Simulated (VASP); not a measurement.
# GaN in VASP: a series of runs

The runs below take GaN through single point, with r2SCAN.

Program: VASP 6.6.1. These are calculated values, not measurements. Logs are shortened: lines on timing, memory, paths and dates and some standing lists are left out, and cuts for length are marked.

### 1 The cell of the first run

It takes space group F-43m (No. 216, cubic). The conventional cell has a = 4.475 Å, b = 4.475 Å, c = 4.475 Å, α = 90.00°, β = 90.00°, γ = 90.00°. Within 2.6 Å of Ga (site symmetry -43m) lie 4 N at 1.94 Å. Within 2.6 Å of N (site symmetry -43m) lie 4 Ga at 1.94 Å.

### 2 Single point, r2SCAN

Contents of POSCAR:

```
GaN
1.0
    0.0000000000      2.2376971056      2.2376971056
    2.2376971056      0.0000000000      2.2376971056
    2.2376971056      2.2376971056      0.0000000000
Ga N
1 1
Direct
    0.0000000000      0.0000000000      0.0000000000
    0.2500000000      0.2500000000      0.2500000000
```

Contents of INCAR.step1:

```
SYSTEM = GaN
PREC     = Accurate       ! precision mode
ENCUT    = 660            ! plane-wave cutoff, eV
ISMEAR   = 0              ! smearing method
SIGMA    = 0.01           ! smearing width, eV
LREAL    = .FALSE.        ! projectors in reciprocal space
LASPH    = .TRUE.         ! aspherical terms in the spheres
NELM     = 120            ! most SCF steps
NBANDS   = 16             ! bands
GGA      = PE             ! functional
ALGO     = Normal         ! electronic algorithm
EDIFF    = 1E-5           ! SCF threshold, eV
LWAVE    = .TRUE.         ! write WAVECAR
LCHARG   = .FALSE.        ! write CHGCAR
GGA_COMPAT= .FALSE.
```

Contents of INCAR.step2:

```
SYSTEM = GaN
PREC     = Accurate       ! precision mode
ENCUT    = 660            ! plane-wave cutoff, eV
EDIFF    = 1E-6           ! SCF threshold, eV
ISMEAR   = 0              ! smearing method
SIGMA    = 0.01           ! smearing width, eV
LREAL    = .FALSE.        ! projectors in reciprocal space
LASPH    = .TRUE.         ! aspherical terms in the spheres
NELM     = 120            ! most SCF steps
ALGO     = Normal         ! electronic algorithm
ISIF     = 2              ! what is computed and relaxed
LWAVE    = .FALSE.        ! write WAVECAR
LCHARG   = .FALSE.        ! write CHGCAR
METAGGA  = R2SCAN         ! meta-GGA
LMIXTAU  = .TRUE.       
NBANDS   = 16             ! bands
ISTART   = 1            
GGA_COMPAT= .FALSE.
```

Contents of KPOINTS:

```
Automatic mesh
0
G
  10 10 10
  0 0 0
```

Potentials or basis: VASP PAW PBE potentials, release 64 (Ga_d, N).

Launch:

```bash
> cat potpaw_PBE.64/Ga_d/POTCAR potpaw_PBE.64/N/POTCAR > POTCAR
> cp INCAR.step1 INCAR
> mpirun -np 1 vasp_std > vasp.out
> cp INCAR.step2 INCAR
> mpirun -np 1 vasp_std > vasp.out
```

OUTCAR:

```text
SYSTEM = GaN
   PREC = Accurate
   ENCUT = 660
   EDIFF = 1E-6
   ISMEAR = 0
   LREAL = .FALSE.
   LASPH = .TRUE.
   NELM = 120
   ISIF = 2
   METAGGA = R2SCAN
   ISTART = 1

 ion  position               nearest neighbor table
   1  0.000  0.000  0.000-   2 1.94   2 1.94   2 1.94   2 1.94
   2  0.250  0.250  0.250-   1 1.94   1 1.94   1 1.94   1 1.94

  LATTYP: Found a face centered cubic cell.
 ALAT       =     4.4753942112

  Lattice vectors:

 A1 = (   0.0000000000,   2.2376971056,   2.2376971056)
 A2 = (   2.2376971056,   0.0000000000,   2.2376971056)
 A3 = (   2.2376971056,   2.2376971056,   0.0000000000)

Analysis of symmetry for initial positions (statically):
=====================================================================
 Subroutine PRICEL returns:
 Original cell was already a primitive cell.

 Routine SETGRP: Setting up the symmetry group for a
 face centered cubic supercell.

 Subroutine GETGRP returns: Found 24 space group operations
 (whereof 24 operations were pure point group operations)
 out of a pool of 48 trial point group operations.

The static configuration has the point symmetry T_d .

Analysis of symmetry for dynamics (positions and initial velocities):
=====================================================================
 Subroutine PRICEL returns:
 Original cell was already a primitive cell.

 Routine SETGRP: Setting up the symmetry group for a
 face centered cubic supercell.

 Subroutine GETGRP returns: Found 24 space group operations
 (whereof 24 operations were pure point group operations)
 out of a pool of 48 trial point group operations.

The dynamic configuration has the point symmetry T_d .

 Subroutine INISYM returns: Found 24 space group operations
 (whereof 24 operations are pure point group operations),
 and found     1 'primitive' translations

----------------------------------------------------------------------------------------

                                     Primitive cell

  volume of cell :      22.4096

  direct lattice vectors                    reciprocal lattice vectors
     0.000000000  2.237697106  2.237697106    -0.223444004  0.223444004  0.223444004
     2.237697106  0.000000000  2.237697106     0.223444004 -0.223444004  0.223444004
     2.237697106  2.237697106  0.000000000     0.223444004  0.223444004 -0.223444004

  length of vectors
     3.164581595  3.164581595  3.164581595     0.387016367  0.387016367  0.387016367

  position of ions in fractional coordinates (direct lattice)
     0.000000000  0.000000000  0.000000000
     0.250000000  0.250000000  0.250000000

  ion indices of the primitive-cell ions
   primitive index   ion index
                 1           1
                 2           2

----------------------------------------------------------------------------------------

 KPOINTS: Automatic mesh

Automatic generation of k-mesh.
 Grid dimensions read from file:
 generate k-points for:   10   10   10

 Generating k-lattice:

  Cartesian coordinates                     Fractional coordinates (reciprocal lattice)
    -0.022344400  0.022344400  0.022344400     0.100000000  0.000000000  0.000000000
     0.022344400 -0.022344400  0.022344400     0.000000000  0.100000000  0.000000000
     0.022344400  0.022344400 -0.022344400     0.000000000  0.000000000  0.100000000

  Length of vectors
     0.038701637  0.038701637  0.038701637

  Shift w.r.t. Gamma in fractional coordinates (k-lattice)
     0.000000000  0.000000000  0.000000000

 Subroutine IBZKPT returns following result:
 ===========================================

 Found     47 irreducible k-points:

 Following reciprocal coordinates:
            Coordinates               Weight
  0.000000  0.000000  0.000000      1.000000
  0.100000  0.000000  0.000000      8.000000
  0.200000  0.000000  0.000000      8.000000
  0.300000  0.000000  0.000000      8.000000
  0.400000  0.000000  0.000000      8.000000
  0.500000  0.000000  0.000000      4.000000
[... 16 lines left out ...]
  0.300000  0.300000  0.000000      6.000000
  0.400000  0.300000  0.000000     24.000000
 [... further k-points ...]
   k-points           NKPTS =     47   k-points in BZ     NKDIM =     47   number of bands    NBANDS=     16
   number of dos      NEDOS =    301   number of ions     NIONS =      2
   total plane-waves  NPLWV =  21952
   dimension x,y,z NGX =    28 NGY =   28 NGZ =   28
   dimension x,y,z NGXF=    56 NGYF=   56 NGZF=   56
   ions per type =               1   1
   NGX,Y,Z   is equivalent  to a cutoff of  14.71, 14.71, 14.71 a.u.
   NGXF,Y,Z  is equivalent  to a cutoff of  29.42, 29.42, 29.42 a.u.
 SYSTEM =  GaN
   PREC   = accura    normal or accurate (medium, high low for compatibility)
   ISTART =      1    job   : 0-new  1-cont  2-samecut
   ICHARG =      0    charge: 1-file 2-atom 10-const
   ISPIN  =      1    spin polarized calculation?
   LNONCOLLINEAR =      F non collinear calculations
   LSORBIT =      F    spin-orbit coupling
   LASPH  =      T    aspherical Exc in radial PAW
   ENCUT  =  660.0 eV  48.51 Ry    6.96 a.u.   6.63  6.63  6.63*2*pi/ulx,y,z
   NELM   =    120;   NELMIN=  2; NELMDL=  0     # of ELM steps
   EDIFF  = 0.1E-05   stopping-criterion for ELM
   LREAL  =      F    real-space projection
   EDIFFG = 0.1E-04   stopping-criterion for IOM
   NSW    =      0    number of steps for IOM
   IBRION =     -1    ionic relax: 0-MD 1-quasi-New 2-CG
   NFREE  =      0    steps in history (QN), initial steepest desc. (CG)
   ISIF   =      2    stress and relaxation
   ISYM   =      2    0-nonsym 1-usesym 2-fastsym
   POTIM  = 0.5000    time-step for ionic-motion
   TEBEG  =    0.0;   TEEND  =   0.0 temperature during run
   PSTRESS=    0.0 pullay stress
   NELECT =      18.0000    total number of electrons
   NUPDOWN=      -1.0000    fix difference up-down
   EMIN   =  10.00;   EMAX   =-10.00  energy-range for DOS
   EFERMI =   0.00;   METHOD = LEGACY
   ISMEAR =     0;   SIGMA  =   0.01  broadening in eV -4-tet -1-fermi 0-gaus
   EFERMI_NEDOS =   21; number of points for ismear=-14 and -15
   IALGO  =     38    algorithm
   IMIX   =      4    mixing-type and parameters
     AMIX     =   0.40;   BMIX     =  1.00
     AMIX_MAG =   1.60;   BMIX_MAG =  1.00
  volume/ion in A,a.u.               =      11.20        75.61
  Fermi-wavevector in a.u.,A,eV,Ry     =   1.521789  2.875764 31.508929  2.315841
  Thomas-Fermi vector in A             =   2.630456
   LORBIT       =      0    0 simple, 1 ext, 2 COOP (PROOUT), +10 PAW based schemes
   METAGGA = R2SCAN    functional components
   LHFCALC =     F    Hartree Fock is set to
   AEXX    =    0.0000 exact exchange contribution
   IVDW    =     0    specifies the selected vdW correction
   LEPSILON=     F    determine dielectric tensor
   LRPA    =     F    only Hartree local field effects (RPA)
 non-spin polarized calculation
 Gauss-broadening in eV      SIGMA  =   0.01
  energy-cutoff  :      660.00
  volume of cell :       22.41
 maximum number of plane-waves:       889
   NGX = 13   NGY = 13   NGZ = 13

 number of electron      18.0000002 magnetization

 Free energy of the ion-electron system (eV)
  ---------------------------------------------------
  ext. energy  EPLUGINS =         0.00000000
  ---------------------------------------------------
  free energy    TOTEN  =       -21.89149406 eV

  energy without entropy =      -21.89149406  energy(sigma->0) =      -21.89149406

 E-fermi :   5.3910     XC(G=0): -12.7590

 val. band max:        5.2475452903   @ k =   0.0000   0.0000   0.0000
 cond. band min:       7.5080454169   @ k =   0.0000   0.0000   0.0000
 fundamental gap:      2.2605001266
 Fermi energy:         5.3910378298

 k-point     1 :       0.0000    0.0000    0.0000
  band No.  band energies     occupation
      1     -11.6673      2.00000
      2      -8.6019      2.00000
      3      -8.6019      2.00000
      4      -8.6019      2.00000
      5      -8.2277      2.00000
      6      -8.2277      2.00000
[... 8 lines left out ...]
     15      25.1433      0.00000
     16      25.1433      0.00000

 k-point     2 :       0.1000    0.0000    0.0000
  band No.  band energies     occupation
      1     -11.5521      2.00000
      2      -8.5868      2.00000
      3      -8.5868      2.00000
      4      -8.5626      2.00000
      5      -8.2290      2.00000
      6      -8.2290      2.00000
[... 8 lines left out ...]
     15      23.7088      0.00000
     16      23.8417      0.00000

 k-point     3 :       0.2000    0.0000    0.0000
  band No.  band energies     occupation
      1     -11.2555      2.00000
      2      -8.5513      2.00000
      3      -8.5513      2.00000
      4      -8.4032      2.00000
      5      -8.2278      2.00000
      6      -8.2278      2.00000
[... 8 lines left out ...]
     15      22.9135      0.00000
     16      22.9135      0.00000

 k-point     4 :       0.3000    0.0000    0.0000
  band No.  band energies     occupation
      1     -10.9188      2.00000
      2      -8.5183      2.00000
      3      -8.5183      2.00000
      4      -8.2141      2.00000
      5      -8.2141      2.00000
      6      -8.0258      2.00000
[... 8 lines left out ...]
     15      23.4922      0.00000
     16      23.4922      0.00000
[... 324 lines left out ...]
 k-point    22 :      -0.2000    0.2000    0.0000
  band No.  band energies     occupation
      1     -10.8143      2.00000
      2      -8.4969      2.00000
      3      -8.4862      2.00000
      4      -8.2512      2.00000
      5      -8.2485      2.00000
      6      -7.8499      2.00000
[... 8 lines left out ...]
     15      23.8059      0.00000
     16      27.0778      0.00000

 k-point    23 :       0.3000    0.3000    0.0000
  band No.  band energies     occupation
      1     -10.7118      2.00000
      2      -8.4244      2.00000
      3      -8.3911      2.00000
      4      -8.3911      2.00000
      5      -8.1727      2.00000
      6      -7.8473      2.00000
[... 8 lines left out ...]
     15      28.2762      0.00000
     16      29.1259      0.00000

 k-point    24 :       0.4000    0.3000    0.0000
  band No.  band energies     occupation
      1     -10.5563      2.00000
      2      -8.4430      2.00000
      3      -8.3514      2.00000
      4      -8.3484      2.00000
      5      -8.1622      2.00000
      6      -7.4226      2.00000
[... 8 lines left out ...]
     15      28.7899      0.00000
     16      28.9652      0.00000

 [... further k-points ...]

------------------------ aborting loop because EDIFF is reached ----------------------------------------

  FORCE on cell =-STRESS in cart. coord.  units (eV):
  Direction    XX          YY          ZZ          XY          YZ          ZX
  --------------------------------------------------------------------------------------
  -------------------------------------------------------------------------------------
  Total        0.6115183      0.6115183      0.6115183     -0.0000000     -0.0000000      0.0000000
  in kB       43.7206038     43.7206038     43.7206038     -0.0000000     -0.0000000      0.0000000
  external PRESSURE =      43.7206038 kB  Pullay stress =       0.0000000 kB

 VOLUME and BASIS-vectors are now :
 -----------------------------------------------------------------------------
  energy-cutoff  :      660.00
  volume of cell :       22.41
      direct lattice vectors                 reciprocal lattice vectors
     0.000000000  2.237697106  2.237697106    -0.223444004  0.223444004  0.223444004
     2.237697106  0.000000000  2.237697106     0.223444004 -0.223444004  0.223444004
     2.237697106  2.237697106  0.000000000     0.223444004  0.223444004 -0.223444004

 POSITION                                       TOTAL-FORCE (eV/Angst)
 -----------------------------------------------------------------------------------
      0.00000      0.00000      0.00000        -0.000000     -0.000000     -0.000000
      1.11885      1.11885      1.11885         0.000000      0.000000      0.000000
 -----------------------------------------------------------------------------------
    total drift:                               -0.000001     -0.000001     -0.000002

  FREE ENERGIE OF THE ION-ELECTRON SYSTEM (eV)
  ---------------------------------------------------
  free  energy   TOTEN  =       -21.8914940587 eV

  energy  without entropy=      -21.8914940587  energy(sigma->0) =      -21.89149406
```

Run time: 2.2 min. Hardware: 1 thread of Intel Xeon 8481C, shared host; peak memory 0.18 GiB.

Results:

```yaml
Free_energy: -21.8915 eV
Pressure: 4.4 GPa
Band_gap_on_the_k_mesh: 2.26 eV
```

Levels at points of the mesh, in eV from the valence-band top:
| k point | band 5 | band 6 | band 7 | band 8 | band 9 | band 10 | band 11 | band 12 | band 13 | band 14 |
| --- | --- | --- | --- | --- | --- | --- | --- | --- | --- | --- |
| (0.00, 0.00, 0.00) | -13.48 | -13.48 | 0.00 | 0.00 | 0.00 | 2.26 | 11.14 | 11.14 | 11.14 | 18.85 |
| (0.50, 0.00, 0.00) | -13.43 | -12.34 | -7.30 | -1.02 | -1.02 | 5.31 | 9.55 | 11.11 | 11.11 | 16.69 |
| (0.50, 0.50, 0.00) | -13.39 | -11.97 | -6.31 | -2.86 | -2.86 | 3.78 | 7.37 | 12.74 | 15.18 | 15.18 |

Caveat: the cell stands under pressure; the PAW data sets were made with another functional, which shifts forces and pressure a little.

[end of part 1 of 2]
